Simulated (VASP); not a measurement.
# Ni (Fm-3m) in VASP: further runs

Runs on Ni. Level: PBE. Tasks: single point, relaxation of cell and atoms.

Program: VASP 6.6.1. These are calculated values, not measurements. Logs are shortened: lines on timing, memory, paths and dates and some standing lists are left out, and cuts for length are marked.

**1. The cell of the first run**

Symmetry: Fm-3m, No. 225, cubic system. The conventional cell has a = 3.519 Å, b = 3.519 Å, c = 3.519 Å, α = 90.00°, β = 90.00°, γ = 90.00°. Within 3.3 Å of Ni (site symmetry m-3m) lie 12 Ni at 2.49 Å.

**2. Single point, PBE, collinear spin, ferromagnetic start**

File INCAR:

```
SYSTEM = Ni
ALGO     = Normal         ! electronic algorithm
EDIFF    = 1E-7           ! SCF threshold, eV
ENCUT    = 520            ! plane-wave cutoff, eV
GGA      = PE             ! functional
ISIF     = 2              ! what is computed and relaxed
ISMEAR   = -1             ! smearing method
ISPIN    = 2              ! spin polarisation
LASPH    = .TRUE.         ! aspherical terms in the spheres
LCHARG   = .FALSE.        ! write CHGCAR
LMAXMIX  = 4              ! l up to which the mixer works
LORBIT   = 11             ! projections on sites
LREAL    = .FALSE.        ! projectors in reciprocal space
LWAVE    = .FALSE.        ! write WAVECAR
MAGMOM   = 0.672          ! initial moments
NBANDS   = 15             ! bands
NELM     = 150            ! most SCF steps
PREC     = Accurate       ! precision mode
SIGMA    = 0.05           ! smearing width, eV
```

File KPOINTS:

```
k-points
0
G
  22 22 22
  0 0 0
```

File POSCAR:

```
Ni
1.0
    0.0000000000      1.7596893266      1.7596893266
    1.7596893266      0.0000000000      1.7596893266
    1.7596893266      1.7596893266      0.0000000000
Ni
1
Direct
    0.0000000000      0.0000000000      0.0000000000
```

Potentials or basis: VASP PAW PBE potentials, release 64 (Ni).

Launch:

```
$ cat potpaw_PBE.64/Ni/POTCAR > POTCAR
$ mpirun -np 1 vasp_std > vasp.out
```

OUTCAR:

```text
SYSTEM = Ni
   EDIFF = 1E-7
   ENCUT = 520
   GGA = PE
   ISIF = 2
   ISMEAR = -1
   ISPIN = 2
   LASPH = .TRUE.
   LORBIT = 11
   LREAL = .FALSE.
   NELM = 150
   PREC = Accurate

 ion  position               nearest neighbor table
   1  0.000  0.000  0.000-

  LATTYP: Found a face centered cubic cell.
 ALAT       =     3.5193786532

  Lattice vectors:

 A1 = (   0.0000000000,   1.7596893266,   1.7596893266)
 A2 = (   1.7596893266,   0.0000000000,   1.7596893266)
 A3 = (   1.7596893266,   1.7596893266,   0.0000000000)

Analysis of symmetry for initial positions (statically):
=====================================================================
 Subroutine PRICEL returns:
 Original cell was already a primitive cell.

 Routine SETGRP: Setting up the symmetry group for a
 face centered cubic supercell.

 Subroutine GETGRP returns: Found 48 space group operations
 (whereof 48 operations were pure point group operations)
 out of a pool of 48 trial point group operations.

The static configuration has the point symmetry O_h .

Analysis of symmetry for dynamics (positions and initial velocities):
=====================================================================
 Subroutine PRICEL returns:
 Original cell was already a primitive cell.

 Routine SETGRP: Setting up the symmetry group for a
 face centered cubic supercell.

 Subroutine GETGRP returns: Found 48 space group operations
 (whereof 48 operations were pure point group operations)
 out of a pool of 48 trial point group operations.

The dynamic configuration has the point symmetry O_h .

Analysis of structural, dynamic, and magnetic symmetry:
=====================================================================
 Subroutine PRICEL returns:
 Original cell was already a primitive cell.

 Routine SETGRP: Setting up the symmetry group for a
 face centered cubic supercell.

 Subroutine GETGRP returns: Found 48 space group operations
 (whereof 48 operations were pure point group operations)
 out of a pool of 48 trial point group operations.

The overall configuration has the point symmetry O_h .

 Subroutine INISYM returns: Found 48 space group operations
 (whereof 48 operations are pure point group operations),
 and found     1 'primitive' translations

----------------------------------------------------------------------------------------

                                     Primitive cell

  volume of cell :      10.8978

  direct lattice vectors                    reciprocal lattice vectors
     0.000000000  1.759689327  1.759689327    -0.284141065  0.284141065  0.284141065
     1.759689327  0.000000000  1.759689327     0.284141065 -0.284141065  0.284141065
     1.759689327  1.759689327  0.000000000     0.284141065  0.284141065 -0.284141065

  length of vectors
     2.488576511  2.488576511  2.488576511     0.492146762  0.492146762  0.492146762

  position of ions in fractional coordinates (direct lattice)
     0.000000000  0.000000000  0.000000000

  ion indices of the primitive-cell ions
   primitive index   ion index
                 1           1

----------------------------------------------------------------------------------------

 KPOINTS: k-points

Automatic generation of k-mesh.
 Grid dimensions read from file:
 generate k-points for:   22   22   22

 Generating k-lattice:

  Cartesian coordinates                     Fractional coordinates (reciprocal lattice)
    -0.012915503  0.012915503  0.012915503     0.045454545  0.000000000  0.000000000
     0.012915503 -0.012915503  0.012915503     0.000000000  0.045454545  0.000000000
     0.012915503  0.012915503 -0.012915503     0.000000000  0.000000000  0.045454545

  Length of vectors
     0.022370307  0.022370307  0.022370307

  Shift w.r.t. Gamma in fractional coordinates (k-lattice)
     0.000000000  0.000000000  0.000000000

 Subroutine IBZKPT returns following result:
 ===========================================

 Found    328 irreducible k-points:

 Following reciprocal coordinates:
            Coordinates               Weight
  0.000000  0.000000  0.000000      1.000000
  0.045455  0.000000  0.000000      8.000000
  0.090909  0.000000  0.000000      8.000000
  0.136364  0.000000  0.000000      8.000000
  0.181818  0.000000  0.000000      8.000000
  0.227273  0.000000  0.000000      8.000000
[... 16 lines left out ...]
  0.500000  0.045455  0.000000     24.000000
 -0.454545  0.045455  0.000000     24.000000
 [... further k-points ...]
   k-points           NKPTS =    328   k-points in BZ     NKDIM =    328   number of bands    NBANDS=     15
   number of dos      NEDOS =    301   number of ions     NIONS =      1
   total plane-waves  NPLWV =   8000
   dimension x,y,z NGX =    20 NGY =   20 NGZ =   20
   dimension x,y,z NGXF=    40 NGYF=   40 NGZF=   40
   ions per type =               1
   NGX,Y,Z   is equivalent  to a cutoff of  13.36, 13.36, 13.36 a.u.
   NGXF,Y,Z  is equivalent  to a cutoff of  26.72, 26.72, 26.72 a.u.
 SYSTEM =  Ni
   PREC   = accura    normal or accurate (medium, high low for compatibility)
   ISTART =      0    job   : 0-new  1-cont  2-samecut
   ICHARG =      2    charge: 1-file 2-atom 10-const
   ISPIN  =      2    spin polarized calculation?
   LNONCOLLINEAR =      F non collinear calculations
   LSORBIT =      F    spin-orbit coupling
   LASPH  =      T    aspherical Exc in radial PAW
   ENCUT  =  520.0 eV  38.22 Ry    6.18 a.u.   4.63  4.63  4.63*2*pi/ulx,y,z
   NELM   =    150;   NELMIN=  2; NELMDL= -5     # of ELM steps
   EDIFF  = 0.1E-06   stopping-criterion for ELM
   LREAL  =      F    real-space projection
   EDIFFG = 0.1E-05   stopping-criterion for IOM
   NSW    =      0    number of steps for IOM
   IBRION =     -1    ionic relax: 0-MD 1-quasi-New 2-CG
   NFREE  =      0    steps in history (QN), initial steepest desc. (CG)
   ISIF   =      2    stress and relaxation
   ISYM   =      2    0-nonsym 1-usesym 2-fastsym
   POTIM  = 0.5000    time-step for ionic-motion
   TEBEG  =    0.0;   TEEND  =   0.0 temperature during run
   PSTRESS=    0.0 pullay stress
   NELECT =      10.0000    total number of electrons
   NUPDOWN=      -1.0000    fix difference up-down
   EMIN   =  10.00;   EMAX   =-10.00  energy-range for DOS
   EFERMI =   0.00;   METHOD = LEGACY
   ISMEAR =    -1;   SIGMA  =   0.05  broadening in eV -4-tet -1-fermi 0-gaus
   EFERMI_NEDOS =   21; number of points for ismear=-14 and -15
   IALGO  =     38    algorithm
   IMIX   =      4    mixing-type and parameters
     AMIX     =   0.40;   BMIX     =  1.00
     AMIX_MAG =   1.60;   BMIX_MAG =  1.00
  volume/ion in A,a.u.               =      10.90        73.54
  Fermi-wavevector in a.u.,A,eV,Ry     =   1.590849  3.006268 34.433612  2.530799
  Thomas-Fermi vector in A             =   2.689480
   LORBIT       =     11    0 simple, 1 ext, 2 COOP (PROOUT), +10 PAW based schemes
   GGA     = PE    functional components
   LHFCALC =     F    Hartree Fock is set to
   AEXX    =    0.0000 exact exchange contribution
   IVDW    =     0    specifies the selected vdW correction
   LEPSILON=     F    determine dielectric tensor
   LRPA    =     F    only Hartree local field effects (RPA)
 spin polarized calculation
  energy-cutoff  :      520.00
  volume of cell :       10.90
 maximum number of plane-waves:       306
   NGX =  9   NGY =  9   NGZ =  9

 number of electron      10.0000009 magnetization       0.6379274

 Free energy of the ion-electron system (eV)
  ---------------------------------------------------
  ext. energy  EPLUGINS =         0.00000000
  ---------------------------------------------------
  free energy    TOTEN  =        -5.47751278 eV

  energy without entropy =       -5.46352317  energy(sigma->0) =       -5.47051798

 E-fermi :   9.3553     XC(G=0): -13.2461

 val. band max:        9.3543481335   @ k =   0.5000   0.2273   0.0909
 cond. band min:       9.3556997069   @ k =   0.3636   0.0909   0.0455
 fundamental gap:      0.0013515734
 Fermi energy:         9.3553407424

 spin component 1

 k-point     1 :       0.0000    0.0000    0.0000
  band No.  band energies     occupation
      1       0.3537      1.00000
      2       6.9148      1.00000
      3       6.9148      1.00000
      4       6.9148      1.00000
      5       8.0890      1.00000
      6       8.0890      1.00000
      7      33.0636      0.00000
      8      36.9098      0.00000
      9      36.9098      0.00000
     10      36.9098      0.00000
     11      39.8413      0.00000
     12      39.8413      0.00000
     13      39.8413      0.00000
     14      42.8129      0.00000
     15      49.0894      0.00000
[... 397 lines left out ...]
 k-point    24 :      -0.4545    0.0455    0.0000
  band No.  band energies     occupation
      1       4.5542      1.00000
      2       6.9103      1.00000
      3       6.9681      1.00000
      4       8.2396      1.00000
      5       8.7021      1.00000
      6       9.4778      0.07951
      7      15.2576      0.00000
      8      31.0901      0.00000
      9      33.1327      0.00000
     10      33.7416      0.00000
     11      37.3176      0.00000
     12      38.0197      0.00000
     13      43.5301      0.00000
     14      54.4886      0.00000
     15      54.5203      0.00000

 [... further k-points ...]

 spin component 2

 k-point     1 :       0.0000    0.0000    0.0000
  band No.  band energies     occupation
      1       0.3201      1.00000
      2       7.6804      1.00000
      3       7.6804      1.00000
      4       7.6804      1.00000
      5       8.6869      1.00000
      6       8.6869      1.00000
      7      32.8999      0.00000
      8      36.8930      0.00000
      9      36.8930      0.00000
     10      36.8930      0.00000
     11      39.9453      0.00000
     12      39.9453      0.00000
     13      39.9453      0.00000
     14      42.6896      0.00000
     15      49.2909      0.00000
[... 397 lines left out ...]
 k-point    24 :      -0.4545    0.0455    0.0000
  band No.  band energies     occupation
      1       4.9862      1.00000
      2       7.5269      1.00000
      3       7.5963      1.00000
      4       8.5675      1.00000
      5       9.4705      0.09082
      6       9.9001      0.00002
      7      15.6637      0.00000
      8      30.9909      0.00000
      9      33.1927      0.00000
     10      33.8275      0.00000
     11      37.3655      0.00000
     12      38.0508      0.00000
     13      43.6528      0.00000
     14      54.5931      0.00000
     15      55.1691      0.00000

 [... further k-points ...]
[... 5 lines left out ...]
  --------------------------------------------------------------------------------------
  -------------------------------------------------------------------------------------
  Total       -0.0072500     -0.0072500     -0.0072500      0.0000000      0.0000000      0.0000000
  in kB       -1.0658867     -1.0658867     -1.0658867      0.0000000      0.0000000      0.0000000
  external PRESSURE =      -1.0658867 kB  Pullay stress =       0.0000000 kB

 VOLUME and BASIS-vectors are now :
 -----------------------------------------------------------------------------
  energy-cutoff  :      520.00
  volume of cell :       10.90
      direct lattice vectors                 reciprocal lattice vectors
     0.000000000  1.759689327  1.759689327    -0.284141065  0.284141065  0.284141065
     1.759689327  0.000000000  1.759689327     0.284141065 -0.284141065  0.284141065
     1.759689327  1.759689327  0.000000000     0.284141065  0.284141065 -0.284141065

 POSITION                                       TOTAL-FORCE (eV/Angst)
 -----------------------------------------------------------------------------------
      0.00000      0.00000      0.00000         0.000000      0.000000      0.000000
 -----------------------------------------------------------------------------------
    total drift:                                0.000000     -0.000000      0.000000

  FREE ENERGIE OF THE ION-ELECTRON SYSTEM (eV)
  ---------------------------------------------------
  free  energy   TOTEN  =        -5.4775127835 eV

  energy  without entropy=       -5.4635231695  energy(sigma->0) =       -5.47051798

 total charge

# of ion       s       p       d       tot
------------------------------------------
    1        0.497   0.497   8.313   9.307

 magnetization (x)

# of ion       s       p       d       tot
------------------------------------------
    1       -0.006  -0.025   0.681   0.650
```

It took 70 s on 1 thread of Intel Xeon Platinum 8488C (Sapphire Rapids), shared host; peak memory 0.19 GiB.

What came out:

```yaml
Free_energy: -5.4775 eV
Pressure: -0.1 GPa
Net_moment: 0.64 μB per cell
Site_moments: Ni +0.65 μB
Valence_electrons_inside_the_program's_atomic_spheres: Ni 9.31
```

Levels at points of the mesh, in eV from the Fermi level:
Spin up:
```csv
k point,band 1,band 2,band 3,band 4,band 5,band 6,band 7,band 8,band 9,band 10
"(0.00, 0.00, 0.00)",-9.00,-2.44,-2.44,-2.44,-1.27,-1.27,23.71,27.55,27.55,27.55
"(0.50, 0.00, 0.00)",-4.83,-2.42,-2.42,-0.62,-0.62,-0.29,5.64,22.20,24.64,24.64
"(0.50, 0.50, 0.00)",-4.64,-4.20,-0.56,-0.49,-0.49,2.44,9.20,14.81,14.81,19.70
```
Spin down:
```tsv
k point	band 1	band 2	band 3	band 4	band 5	band 6	band 7	band 8	band 9	band 10
(0.00, 0.00, 0.00)	-9.04	-1.67	-1.67	-1.67	-0.67	-0.67	23.54	27.54	27.54	27.54
(0.50, 0.00, 0.00)	-4.39	-1.79	-1.79	-0.35	0.15	0.15	6.07	22.05	24.73	24.73
(0.50, 0.50, 0.00)	-4.29	-3.57	0.06	0.39	0.39	2.40	9.45	14.82	14.82	19.87
```

**3. Single point, PBE, collinear spin, ferromagnetic start**

File INCAR:

```
SYSTEM = Ni
PREC = Accurate
ENCUT = 520
EDIFF = 1E-6
ISMEAR = -1
SIGMA = 0.05
LREAL = .FALSE.
LASPH = .TRUE.
NELM = 150
ALGO = Normal
ISIF = 2
LWAVE = .FALSE.
LCHARG = .FALSE.
ISPIN = 2
MAGMOM = 0.672
LORBIT = 11
LMAXMIX = 4
GGA = PE
NBANDS = 15
```

File KPOINTS:

```
regular mesh
0
G
  25 25 25
  0 0 0
```

POSCAR is that of step 2.

Potentials or basis: VASP PAW PBE potentials, release 64 (Ni).

Launch:

```
$ cat potpaw_PBE.64/Ni/POTCAR > POTCAR
$ mpirun -np 1 vasp_std > vasp.out
```

Wall time 92 s (1 thread of Intel Xeon Platinum 8488C (Sapphire Rapids), shared host); peak memory 0.22 GiB.

It converged, with:

- Free energy: -5.4776 eV
- Pressure: -0.2 GPa
- Net moment: 0.62 μB per cell
- Site moments: Ni +0.63 μB
- Valence electrons inside the program's atomic spheres: Ni 9.31

Levels at points of the mesh, in eV from the Fermi level:
Spin up:
```
           k point  band 3  band 4  band 5  band 6  band 7  band 8
(0.00, 0.00, 0.00)   -2.43   -2.43   -1.25   -1.25   23.71   27.56
```
Spin down:
| k point | band 2 | band 3 | band 4 | band 5 | band 6 | band 7 | band 8 | band 9 |
| --- | --- | --- | --- | --- | --- | --- | --- | --- |
| (0.00, 0.00, 0.00) | -1.68 | -1.68 | -1.68 | -0.67 | -0.67 | 23.55 | 27.54 | 27.54 |

**4. Single point, PBE**

This run uses another cell than the first one, of 10.85 Å³/atom, 0.996 times its volume.

File INCAR:

```
SYSTEM = Ni
ALGO     = Normal         ! electronic algorithm
EDIFF    = 1E-6           ! SCF threshold, eV
ENCUT    = 520            ! plane-wave cutoff, eV
GGA      = PE             ! functional
ISIF     = 2              ! what is computed and relaxed
ISMEAR   = -1             ! smearing method
LASPH    = .TRUE.         ! aspherical terms in the spheres
LCHARG   = .FALSE.        ! write CHGCAR
LREAL    = .FALSE.        ! projectors in reciprocal space
LWAVE    = .FALSE.        ! write WAVECAR
NBANDS   = 11             ! bands
NELM     = 60             ! most SCF steps
PREC     = Accurate       ! precision mode
SIGMA    = 0.1            ! smearing width, eV
```

File KPOINTS:

```
k-points
0
G
  15 15 15
  0 0 0
```

File POSCAR:

```
Ni
1.0
    0.0000000000      1.7572466595      1.7572466595
    1.7572466595      0.0000000000      1.7572466595
    1.7572466595      1.7572466595      0.0000000000
Ni
1
Direct
    0.0000000000      0.0000000000      0.0000000000
```

Potentials or basis: VASP PAW PBE potentials, release 64 (Ni).

Launch:

```
$ cat potpaw_PBE.64/Ni/POTCAR > POTCAR
$ mpirun -np 1 vasp_std > vasp.out
```

OUTCAR:

```text
SYSTEM = Ni
   EDIFF = 1E-6
   ENCUT = 520
   GGA = PE
   ISIF = 2
   ISMEAR = -1
   LASPH = .TRUE.
   LREAL = .FALSE.
   NELM = 60
   PREC = Accurate

 ion  position               nearest neighbor table
   1  0.000  0.000  0.000-

  LATTYP: Found a face centered cubic cell.
 ALAT       =     3.5144933190

  Lattice vectors:

 A1 = (   0.0000000000,   1.7572466595,   1.7572466595)
 A2 = (   1.7572466595,   0.0000000000,   1.7572466595)
 A3 = (   1.7572466595,   1.7572466595,   0.0000000000)

Analysis of symmetry for initial positions (statically):
[... 506 lines left out ...]
      6       8.6513      1.99514
      7      29.1703      0.00000
      8      31.7552      0.00000
      9      32.1369      0.00000
     10      34.4292      0.00000
     11      38.9841      0.00000

 [... further k-points ...]
[... 5 lines left out ...]
  --------------------------------------------------------------------------------------
  -------------------------------------------------------------------------------------
  Total        0.0017413      0.0017413      0.0017413     -0.0000000      0.0000000     -0.0000000
  in kB        0.2570717      0.2570717      0.2570717     -0.0000000      0.0000000     -0.0000000
  external PRESSURE =       0.2570717 kB  Pullay stress =       0.0000000 kB

 VOLUME and BASIS-vectors are now :
 -----------------------------------------------------------------------------
  energy-cutoff  :      520.00
  volume of cell :       10.85
      direct lattice vectors                 reciprocal lattice vectors
     0.000000000  1.757246660  1.757246660    -0.284536037  0.284536037  0.284536037
     1.757246660  0.000000000  1.757246660     0.284536037 -0.284536037  0.284536037
     1.757246660  1.757246660  0.000000000     0.284536037  0.284536037 -0.284536037

 POSITION                                       TOTAL-FORCE (eV/Angst)
 -----------------------------------------------------------------------------------
      0.00000      0.00000      0.00000        -0.000000      0.000000      0.000000
 -----------------------------------------------------------------------------------
    total drift:                                0.000000     -0.000000      0.000000

  FREE ENERGIE OF THE ION-ELECTRON SYSTEM (eV)
  ---------------------------------------------------
  free  energy   TOTEN  =        -5.4660018869 eV

  energy  without entropy=       -5.3802435164  energy(sigma->0) =       -5.42312270
```

Wall time 5.3 s (1 thread of Intel Xeon 6975P-C (Granite Rapids), shared host); peak memory 0.12 GiB.

What came out:

```
Free energy            : -5.4660 eV
Pressure               : 0.0 GPa
Band gap on the k mesh : zero (band 5 reaches 9.38 eV, above the bottom of band 6 at 8.43 eV)
```

Levels at points of the mesh, in eV from the Fermi level:
| k point | band 3 | band 4 | band 5 | band 6 | band 7 | band 8 |
| --- | --- | --- | --- | --- | --- | --- |
| (0.00, 0.00, 0.00) | -1.88 | -1.88 | -0.78 | -0.78 | 23.82 | 27.78 |

Caveat: the run has no spin polarisation. Spin polarisation is off, so any magnetic state and its effect on volume and gap are missing.

(Continued in part 2 of 2.)
